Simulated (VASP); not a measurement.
# Ti (P6_3/mmc) in VASP: notebook

Ti is run at these levels: PBE; tasks: single point.

Program: VASP 6.6.1. These are calculated values, not measurements. Logs are shortened: lines on timing, memory, paths and dates and some standing lists are left out, and cuts for length are marked.

## 1. The cell of the first run

Symmetry: P6_3/mmc, No. 194, hexagonal system. The conventional cell has a = 2.900 Å, b = 2.900 Å, c = 4.601 Å, α = 90.00°, β = 90.00°, γ = 120.00°. Within 3.7 Å of Ti (site symmetry -6m2) lie 12 Ti at 2.85 to 2.90 Å.

## 2. Single point, PBE

Contents of INCAR:

```
PREC = Accurate
ENCUT = 500
EDIFF = 1E-6
ISMEAR = -1
SIGMA = 0.1
LREAL = F
LASPH = T
NELM = 120
ALGO = Normal
ISIF = 2
LWAVE = F
LCHARG = F
GGA = PE
NBANDS = 19
GGA_COMPAT = F
```

Contents of KPOINTS:

```
Automatic mesh
0
Gamma
  11 11 6
```

Contents of POSCAR:

```
Ti
1.0
    2.8999903389      0.0000000000      0.0000000000
   -1.4499951694      2.5114653620      0.0000000000
    0.0000000000      0.0000000000      4.6006626393
Ti
2
Direct
    0.3333333333      0.6666666667      0.2500000000
    0.6666666667      0.3333333333      0.7500000000
```

Potentials or basis: VASP PAW PBE potentials, release 64 (Ti_sv).

On the command line:

```
$ cat potpaw_PBE.64/Ti_sv/POTCAR > POTCAR
$ mpirun -np 1 vasp_std > vasp.out
```

OUTCAR:

```text
PREC = Accurate
   ENCUT = 500
   EDIFF = 1E-6
   ISMEAR = -1
   LREAL = F
   LASPH = T
   NELM = 120
   ISIF = 2
   GGA = PE

 ion  position               nearest neighbor table
   1  0.333  0.667  0.250-   2 2.85   2 2.85   2 2.85   2 2.85   2 2.85   2 2.85
   2  0.667  0.333  0.750-   1 2.85   1 2.85   1 2.85   1 2.85   1 2.85   1 2.85

  LATTYP: Found a hexagonal cell.
 ALAT       =     2.8999903389
 C/A-ratio  =     1.5864406780

  Lattice vectors:

 A1 = (   2.8999903389,   0.0000000000,   0.0000000000)
 A2 = (  -1.4499951694,   2.5114653620,   0.0000000000)
 A3 = (   0.0000000000,   0.0000000000,   4.6006626393)

Analysis of symmetry for initial positions (statically):
=====================================================================
 Subroutine PRICEL returns:
 Original cell was already a primitive cell.

 Routine SETGRP: Setting up the symmetry group for a
 hexagonal supercell.

 Subroutine GETGRP returns: Found 24 space group operations
 (whereof 12 operations were pure point group operations)
 out of a pool of 24 trial point group operations.

The static configuration has the point symmetry D_3d.
 The point group associated with its full space group is D_6h.

Analysis of symmetry for dynamics (positions and initial velocities):
=====================================================================
 Subroutine PRICEL returns:
 Original cell was already a primitive cell.

 Routine SETGRP: Setting up the symmetry group for a
 hexagonal supercell.

 Subroutine GETGRP returns: Found 24 space group operations
 (whereof 12 operations were pure point group operations)
 out of a pool of 24 trial point group operations.

The dynamic configuration has the point symmetry D_3d.
 The point group associated with its full space group is D_6h.

 Subroutine INISYM returns: Found 24 space group operations
 (whereof 12 operations are pure point group operations),
 and found     1 'primitive' translations

----------------------------------------------------------------------------------------

                                     Primitive cell

  volume of cell :      33.5077

  direct lattice vectors                    reciprocal lattice vectors
     2.899990339  0.000000000  0.000000000     0.344828735  0.199086958  0.000000000
    -1.449995169  2.511465362  0.000000000     0.000000000  0.398173917  0.000000000
     0.000000000  0.000000000  4.600662639     0.000000000  0.000000000  0.217359993

  length of vectors
     2.899990339  2.899990389  4.600662639     0.398173924  0.398173917  0.217359993

  position of ions in fractional coordinates (direct lattice)
     0.333333333  0.666666667  0.250000000
     0.666666667  0.333333333  0.750000000

  ion indices of the primitive-cell ions
   primitive index   ion index
                 1           1
                 2           2

----------------------------------------------------------------------------------------

 KPOINTS: Automatic mesh

Automatic generation of k-mesh.
 Grid dimensions read from file:
 generate k-points for:   11   11    6

 Generating k-lattice:

  Cartesian coordinates                     Fractional coordinates (reciprocal lattice)
     0.031348067  0.018098814  0.000000000     0.090909091  0.000000000  0.000000000
     0.000000000  0.036197629  0.000000000     0.000000000  0.090909091  0.000000000
     0.000000000  0.000000000  0.036226666     0.000000000  0.000000000  0.166666667

  Length of vectors
     0.036197629  0.036197629  0.036226666

  Shift w.r.t. Gamma in fractional coordinates (k-lattice)
     0.000000000  0.000000000  0.000000000

 Subroutine IBZKPT returns following result:
 ===========================================

 Found     64 irreducible k-points:

 Following reciprocal coordinates:
            Coordinates               Weight
  0.000000  0.000000  0.000000      1.000000
  0.090909 -0.000000  0.000000      6.000000
  0.181818  0.000000  0.000000      6.000000
  0.272727  0.000000  0.000000      6.000000
  0.363636  0.000000  0.000000      6.000000
  0.454545  0.000000  0.000000      6.000000
[... 16 lines left out ...]
  0.090909  0.090909  0.166667     12.000000
  0.181818  0.090909  0.166667     24.000000
 [... further k-points ...]
   k-points           NKPTS =     64   k-points in BZ     NKDIM =     64   number of bands    NBANDS=     19
   number of dos      NEDOS =    301   number of ions     NIONS =      2
   total plane-waves  NPLWV =  20736
   dimension x,y,z NGX =    24 NGY =   24 NGZ =   36
   dimension x,y,z NGXF=    48 NGYF=   48 NGZF=   72
   ions per type =               2
   NGX,Y,Z   is equivalent  to a cutoff of  13.76, 13.76, 13.01 a.u.
   NGXF,Y,Z  is equivalent  to a cutoff of  27.52, 27.52, 26.02 a.u.
 SYSTEM =  unknown system
   PREC   = accura    normal or accurate (medium, high low for compatibility)
   ISTART =      0    job   : 0-new  1-cont  2-samecut
   ICHARG =      2    charge: 1-file 2-atom 10-const
   ISPIN  =      1    spin polarized calculation?
   LNONCOLLINEAR =      F non collinear calculations
   LSORBIT =      F    spin-orbit coupling
   LASPH  =      T    aspherical Exc in radial PAW
   ENCUT  =  500.0 eV  36.75 Ry    6.06 a.u.   5.29  5.29  8.39*2*pi/ulx,y,z
   NELM   =    120;   NELMIN=  2; NELMDL= -5     # of ELM steps
   EDIFF  = 0.1E-05   stopping-criterion for ELM
   LREAL  =      F    real-space projection
   EDIFFG = 0.1E-04   stopping-criterion for IOM
   NSW    =      0    number of steps for IOM
   IBRION =     -1    ionic relax: 0-MD 1-quasi-New 2-CG
   NFREE  =      0    steps in history (QN), initial steepest desc. (CG)
   ISIF   =      2    stress and relaxation
   ISYM   =      2    0-nonsym 1-usesym 2-fastsym
   POTIM  = 0.5000    time-step for ionic-motion
   TEBEG  =    0.0;   TEEND  =   0.0 temperature during run
   PSTRESS=    0.0 pullay stress
   NELECT =      24.0000    total number of electrons
   NUPDOWN=      -1.0000    fix difference up-down
   EMIN   =  10.00;   EMAX   =-10.00  energy-range for DOS
   EFERMI =   0.00;   METHOD = LEGACY
   ISMEAR =    -1;   SIGMA  =   0.10  broadening in eV -4-tet -1-fermi 0-gaus
   EFERMI_NEDOS =   21; number of points for ismear=-14 and -15
   IALGO  =     38    algorithm
   IMIX   =      4    mixing-type and parameters
     AMIX     =   0.40;   BMIX     =  1.00
     AMIX_MAG =   1.60;   BMIX_MAG =  1.00
  volume/ion in A,a.u.               =      16.75       113.06
  Fermi-wavevector in a.u.,A,eV,Ry     =   1.464751  2.767978 29.191247  2.145496
  Thomas-Fermi vector in A             =   2.580690
   LORBIT       =      0    0 simple, 1 ext, 2 COOP (PROOUT), +10 PAW based schemes
   GGA     = PE    functional components
   LHFCALC =     F    Hartree Fock is set to
   AEXX    =    0.0000 exact exchange contribution
   IVDW    =     0    specifies the selected vdW correction
   LEPSILON=     F    determine dielectric tensor
   LRPA    =     F    only Hartree local field effects (RPA)
 non-spin polarized calculation
  energy-cutoff  :      500.00
  volume of cell :       33.51
 maximum number of plane-waves:       864
 NGX is ok and might be reduce to    24

 number of electron      23.9999999 magnetization

 Free energy of the ion-electron system (eV)
  ---------------------------------------------------
  ext. energy  EPLUGINS =         0.00000000
  ---------------------------------------------------
  free energy    TOTEN  =       -15.69092560 eV

  energy without entropy =      -15.61548934  energy(sigma->0) =      -15.65320747

 E-fermi :   8.7045     XC(G=0): -11.6677

 val. band max:        8.6740826669   @ k =   0.3636   0.1818   0.3333
 cond. band min:       8.7094328200   @ k =   0.3636   0.2727   0.3333
 fundamental gap:      0.0353501531
 Fermi energy:         8.7045143295

 k-point     1 :       0.0000    0.0000    0.0000
  band No.  band energies     occupation
      1     -48.0703      2.00000
      2     -47.9132      2.00000
      3     -24.6940      2.00000
      4     -23.9851      2.00000
      5     -23.9851      2.00000
      6     -23.9009      2.00000
[... 11 lines left out ...]
     18      10.4265      0.00000
     19      12.0234      0.00000

 k-point     2 :       0.0909   -0.0000    0.0000
  band No.  band energies     occupation
      1     -48.0610      2.00000
      2     -47.9095      2.00000
      3     -24.6737      2.00000
      4     -24.0270      2.00000
      5     -23.9990      2.00000
      6     -23.9174      2.00000
[... 11 lines left out ...]
     18      10.2935      0.00000
     19      12.0941      0.00000

 k-point     3 :       0.1818    0.0000    0.0000
  band No.  band energies     occupation
      1     -48.0353      2.00000
      2     -47.9000      2.00000
      3     -24.6162      2.00000
      4     -24.1400      2.00000
      5     -24.0348      2.00000
      6     -24.0310      2.00000
[... 11 lines left out ...]
     18      10.6236      0.00000
     19      12.2337      0.00000

 k-point     4 :       0.2727    0.0000    0.0000
  band No.  band energies     occupation
      1     -47.9995      2.00000
      2     -47.8894      2.00000
      3     -24.5315      2.00000
      4     -24.2895      2.00000
      5     -24.1737      2.00000
      6     -24.0796      2.00000
[... 11 lines left out ...]
     18      11.2403      0.00000
     19      12.3538      0.00000

 k-point     5 :       0.3636    0.0000    0.0000
  band No.  band energies     occupation
      1     -47.9632      2.00000
      2     -47.8829      2.00000
      3     -24.4367      2.00000
      4     -24.4278      2.00000
      5     -24.2997      2.00000
      6     -24.1193      2.00000
[... 11 lines left out ...]
     18      11.8969      0.00000
     19      12.4280      0.00000
[... 334 lines left out ...]
      2     -47.8883      2.00000
      3     -24.5140      2.00000
      4     -24.3642      2.00000
      5     -24.2957      2.00000
      6     -24.1074      2.00000
[... 11 lines left out ...]
     18      11.7777      0.00000
     19      12.3475      0.00000

 k-point    22 :       0.4545    0.0000    0.1667
  band No.  band energies     occupation
      1     -47.9342      2.00000
      2     -47.8864      2.00000
      3     -24.5568      2.00000
      4     -24.4232      2.00000
      5     -24.2847      2.00000
      6     -24.1298      2.00000
[... 11 lines left out ...]
     18      12.4362      0.00000
     19      12.7109      0.00000

 k-point    23 :       0.0909    0.0909    0.1667
  band No.  band energies     occupation
      1     -48.0341      2.00000
      2     -47.9124      2.00000
      3     -24.5948      2.00000
      4     -24.0819      2.00000
      5     -24.0622      2.00000
      6     -24.0079      2.00000
[... 11 lines left out ...]
     18      10.6937      0.00000
     19      12.1453      0.00000

 k-point    24 :       0.1818    0.0909    0.1667
  band No.  band energies     occupation
      1     -48.0047      2.00000
      2     -47.9009      2.00000
      3     -24.5422      2.00000
      4     -24.2016      2.00000
      5     -24.1678      2.00000
      6     -24.0551      2.00000
[... 11 lines left out ...]
     18      11.1243      0.00000
     19      12.2180      0.00000

 [... further k-points ...]

------------------------ aborting loop because EDIFF is reached ----------------------------------------

  FORCE on cell =-STRESS in cart. coord.  units (eV):
  Direction    XX          YY          ZZ          XY          YZ          ZX
  --------------------------------------------------------------------------------------
  -------------------------------------------------------------------------------------
  Total        0.9070082      0.9070082      0.8729904      0.0000000     -0.0000000     -0.0000000
  in kB       43.3688259     43.3688279     41.7422573      0.0000000     -0.0000000     -0.0000000
  external PRESSURE =      42.8266370 kB  Pullay stress =       0.0000000 kB

 VOLUME and BASIS-vectors are now :
 -----------------------------------------------------------------------------
  energy-cutoff  :      500.00
  volume of cell :       33.51
      direct lattice vectors                 reciprocal lattice vectors
     2.899990339  0.000000000  0.000000000     0.344828735  0.199086958  0.000000000
    -1.449995169  2.511465362  0.000000000     0.000000000  0.398173917  0.000000000
     0.000000000  0.000000000  4.600662639     0.000000000  0.000000000  0.217359993

 POSITION                                       TOTAL-FORCE (eV/Angst)
 -----------------------------------------------------------------------------------
     -0.00000      1.67431      1.15017        -0.000000      0.000000      0.000000
      1.45000      0.83716      3.45050         0.000000     -0.000000      0.000000
 -----------------------------------------------------------------------------------
    total drift:                                0.000000     -0.000000      0.000000

  FREE ENERGIE OF THE ION-ELECTRON SYSTEM (eV)
  ---------------------------------------------------
  free  energy   TOTEN  =       -15.6909256012 eV

  energy  without entropy=      -15.6154893384  energy(sigma->0) =      -15.65320747
```

It took 29 s on 1 thread of Intel Xeon 8481C, shared host; peak memory 0.17 GiB.

Results:

```yaml
Free_energy: -15.6909 eV
Pressure: 4.3 GPa
Band_gap_on_the_k_mesh: zero (bands 12 and 13 overlap by 1.01 eV)
```

Stress tensor (GPa, compression positive):
```
4.34 0.00 0.00
0.00 4.34 0.00
0.00 0.00 4.17
```

Caveat: the cell stands under pressure.

## 3. Single point, PBE

This run uses another cell than the first one, of 17.19 Å³/atom.

Contents of INCAR:

```
PREC     = Accurate       # precision mode
ENCUT    = 500            # plane-wave cutoff, eV
EDIFF    = 1E-6           # SCF threshold, eV
ISMEAR   = -1             # smearing method
SIGMA    = 0.1            # smearing width, eV
LREAL    = False          # projectors in reciprocal space
LASPH    = True           # aspherical terms in the spheres
NELM     = 120            # most SCF steps
ALGO     = Normal         # electronic algorithm
ISIF     = 2              # what is computed and relaxed
LWAVE    = False          # write WAVECAR
LCHARG   = True           # write CHGCAR
GGA      = PE             # functional
LELF     = True           # ELF
LVHAR    = True         
NBANDS   = 19             # bands
GGA_COMPAT= False
```

Contents of KPOINTS:

```
regular mesh
0
Gamma
  11 11 6
```

Contents of POSCAR:

```
Ti
1.0
    2.9252089120      0.0000000000      0.0000000000
   -1.4626044560      2.5333052875      0.0000000000
    0.0000000000      0.0000000000      4.6406704095
Ti
2
Direct
    0.3333333333      0.6666666667      0.2500000000
    0.6666666667      0.3333333333      0.7500000000
```

Potentials or basis: VASP PAW PBE potentials, release 64 (Ti_sv).

On the command line:

```
$ cat potpaw_PBE.64/Ti_sv/POTCAR > POTCAR
$ mpirun -np 1 vasp_std > vasp.out
```

It took 57 s on 1 thread of Intel Xeon (Emerald Rapids), shared host; peak memory 0.17 GiB.

Results (log left out):

- Free energy: -15.7061 eV
- Pressure: 1.2 GPa
- Band gap on the k mesh: zero (bands 12 and 13 overlap by 1.01 eV)

Stress tensor (GPa, compression positive):
```
1.24 0.00 0.00
0.00 1.24 0.00
0.00 0.00 1.03
```

Levels at points of the mesh, in eV from the Fermi level:
```tsv
k point	band 8	band 9	band 10	band 11	band 12	band 13	band 14	band 15	band 16	band 17
(0.00, 0.00, 0.00)	-32.65	-6.22	-2.69	0.80	0.80	0.80	0.91	1.30	1.30	1.68
(0.00, 0.00, 0.50)	-32.70	-4.35	-4.35	0.10	0.10	0.71	0.71	0.71	0.71	2.86
```

## 4. Single point, PBE

This run uses another cell than the first one, of 16.31 Å³/atom.

Contents of INCAR:

```
PREC = Accurate ; ENCUT = 500
EDIFF = 1E-6 ; ISMEAR = -1
SIGMA = 0.1 ; LREAL = False
LASPH = True ; NELM = 120
ALGO = Normal ; ISIF = 2
LWAVE = False ; LCHARG = True
GGA = PE ; LELF = True
LVHAR = True ; NBANDS = 19
GGA_COMPAT = False
```

Contents of KPOINTS:

```
Automatic mesh
0
Gamma
  11 11 6
```

Contents of POSCAR:

```
Ti
1.0
    2.8743253616      0.0000000000      0.0000000000
   -1.4371626808      2.4892388392      0.0000000000
    0.0000000000      0.0000000000      4.5599466753
Ti
2
Direct
    0.3333333333      0.6666666667      0.2500000000
    0.6666666667      0.3333333333      0.7500000000
```

On the command line:

```
$ cat potpaw_PBE.64/Ti_sv/POTCAR > POTCAR
$ mpirun -np 1 vasp_std > vasp.out
```

Wall time 27 s (1 thread of Intel Xeon (Emerald Rapids), shared host); peak memory 0.17 GiB.

It converged, with:

* Free energy: -15.6576 eV
* Pressure: 7.8 GPa
* Band gap on the k mesh: zero (bands 12 and 13 overlap by 1.01 eV)

Stress tensor (GPa, compression positive):
```
7.81 0.00 0.00
0.00 7.81 0.00
0.00 0.00 7.71
```

Levels at points of the mesh, in eV from the Fermi level:
```csv
k point,band 10,band 11,band 12,band 13,band 14,band 15
"(0.00, 0.00, 0.00)",-2.83,0.83,0.83,0.95,0.96,1.37
"(0.00, 0.00, 0.50)",-4.40,0.10,0.10,0.73,0.73,0.73
```

Caveat: the cell stands under pressure.

## 5. The runs side by side

```csv
cell,gap on the mesh (eV),pressure (GPa)
"a = 2.900, b = 2.900, c = 4.601 Å, angles 90.0, 90.0, 120.0°, 2 atoms",none,4.3
"a = 2.925, b = 2.925, c = 4.641 Å, angles 90.0, 90.0, 120.0°, 2 atoms",none,1.2
"a = 2.874, b = 2.874, c = 4.560 Å, angles 90.0, 90.0, 120.0°, 2 atoms",none,7.8
```

Alike in all rows: task single point; level PBE; potentials or basis VASP PAW PBE potentials, release 64 (Ti_sv); no spin polarisation; k mesh 11 × 11 × 6; cutoff (eV) 500; smearing fermi-dirac 0.1 eV.

Caveats: the cell stands under pressure (at least some runs).

Total energies depend on the potentials used, so only differences within one code and one set of settings carry meaning.

The gap in the log of VASP goes by the Fermi energy; the results here count the filled bands.